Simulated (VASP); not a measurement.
Wanted: the native input for a VASP 6.6.1 run.

```yaml
Task: relaxation of cell and atoms
Functional: PBE
Potentials_or_basis: VASP PAW PBE potentials, release 64 (Bi_d, O)
Cutoff: 600 eV
k_mesh: 12 × 12 × 8
Occupations: methfessel-paxton, width 0.1 eV
Spin: no spin polarisation
Dipole_correction: no
Further_INCAR_settings: ALGO = Normal; EDIFF = 1e-07; IBRION = 2; EDIFFG = -0.01; NSW = 100; ISIF = 3
```

The structure of BiO5 lies in POSCAR:

```
BiO5
1.0
    3.7340985326      0.0000000000      0.0000000000
   -1.8670492663      3.2338241895      0.0000000000
    0.0000000000      0.0000000000      5.3987232205
Bi O
1 5
Direct
    0.0000000000      0.0000000000      0.5000000000
    0.6666666667      0.3333333333      0.7536504983
    0.0000000000      0.0000000000      0.0000000000
    0.6666666667      0.3333333333      0.2463495017
    0.3333333333      0.6666666667      0.2463495017
    0.3333333333      0.6666666667      0.7536504983
```

One way to write it, as run:

INCAR

```
SYSTEM = BiO5
  PREC = Accurate
  ENCUT = 600
  EDIFF = 1E-7
  ISMEAR = 1
  SIGMA = 0.1
  LREAL = .False.
  LASPH = .True.
  NELM = 120
  ALGO = Normal
  ISIF = 3
  LWAVE = .False.
  LCHARG = .False.
  GGA = PE
  IBRION = 2
  NSW = 100
  EDIFFG = -0.01
  GGA_COMPAT = .False.
  NELMIN = 4
```

KPOINTS

```
regular mesh
0
Gamma
  12 12 8
  0 0 0
```

Potentials or basis: VASP PAW PBE potentials, release 64 (Bi_d, O).

Run with:

```bash
$ cat potpaw_PBE.64/Bi_d/POTCAR potpaw_PBE.64/O/POTCAR > POTCAR
$ mpirun -np 1 vasp_std > vasp.out
```

Results of the run:

* Relaxed volume: 10.86 Å³/atom
* Relaxed cell: a = 3.717 Å, b = 3.717 Å, c = 5.447 Å, α = 90.00°, β = 90.00°, γ = 120.00°
* Space group after relaxing (to 0.1 Å): P6/mmm (No. 191)
* Energy gained by relaxing: 0.4 meV/atom
* Ionic steps: 6
* Pressure after relaxing: 0.0 GPa
* Largest force after relaxing: 0.005 eV/Å
* Band gap on the k mesh: zero (an odd number of electrons rules out a gap without spin polarisation)

Caveat: spin-orbit coupling is left out, which moves the levels of the heavy elements; an odd number of electrons without spin polarisation forces a metal; a magnetic or distorted state may lie lower.

Wall time 19 min on 1 thread of Oxide Virtual Turin-like Processor, on a shared host, peak memory 0.29 GiB.
